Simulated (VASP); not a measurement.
## Hf: relaxation of volume and atoms at fixed shape with PBEsol

Hf:

```
Hf
1.0
     4.47000    0.00000    0.00000
     0.00000    4.47000    0.00000
     0.00000    0.00000    4.47000
Hf
4
Cartesian
  0.0000 0.0000 0.0000
  0.0000 2.2350 2.2350
  2.2350 0.0000 2.2350
  2.2350 2.2350 0.0000
```

This isn't the form of Hf at room conditions, which is hcp.

```json
{
  "Program": "VASP 6.6.1",
  "Task": "relaxation of volume and atoms at fixed shape",
  "Functional": "PBEsol",
  "Potentials or basis": "VASP PAW PBE potentials, release 64 (Hf_pv)",
  "Cutoff": "600 eV",
  "k mesh": "5 × 5 × 5",
  "Occupations": "methfessel-paxton, width 0.1 eV",
  "Spin": "no spin polarisation",
  "Dipole correction": "no",
  "Further INCAR settings": "ALGO = Normal; EDIFF = 1e-07; IBRION = 2; EDIFFG = -0.03; NSW = 80; ISIF = 8"
}
```

```
Relaxed volume                        : 21.29 Å³/atom
Relaxed cell                          : a = 4.400 Å, b = 4.400 Å, c = 4.400 Å, α = 90.00°, β = 90.00°, γ = 90.00°
Space group after relaxing (to 0.1 Å) : Fm-3m (No. 225)
Energy gained by relaxing             : 17.8 meV/atom
Ionic steps                           : 3
Pressure after relaxing               : -0.1 GPa
Band gap on the k mesh                : zero (bands 20 and 21 overlap by 1.67 eV)
```

Step by step:
| step | energy change (eV) | largest force (eV/Å) | pressure (GPa) | volume (Å³) |
| --- | --- | --- | --- | --- |
| 1 | 0.0000 | 0.0000 | -5.25 | 89.31 |
| 2 | 0.0442 | 0.0000 | 7.83 | 80.19 |
| 3 | -0.0713 | 0.0000 | -0.05 | 85.18 |

Final structure:
```
Hf
1.0
     4.39993    0.00000    0.00000
     0.00000    4.39993    0.00000
     0.00000    0.00000    4.39993
Hf
4
Direct
  0.00000 0.00000 0.00000
  0.00000 0.50000 0.50000
  0.50000 0.00000 0.50000
  0.50000 0.50000 0.00000
```

Levels at points of the mesh, in eV from the Fermi level:
| k point | band 16 | band 17 | band 18 | band 19 | band 20 | band 21 | band 22 | band 23 |
| --- | --- | --- | --- | --- | --- | --- | --- | --- |
| (0.00, 0.00, 0.00) | -3.44 | -2.28 | -2.28 | -2.28 | 1.45 | 1.45 | 1.45 | 2.85 |

Wall time 39 s on 1 thread of AMD EPYC 9R45 96-Core Processor (Zen 5) (shared host), peak memory 0.19 GiB.

Caveat: the PAW data sets were made with another functional, which shifts forces and pressure a little; spin-orbit coupling is left out, which moves the levels of the heavy elements.
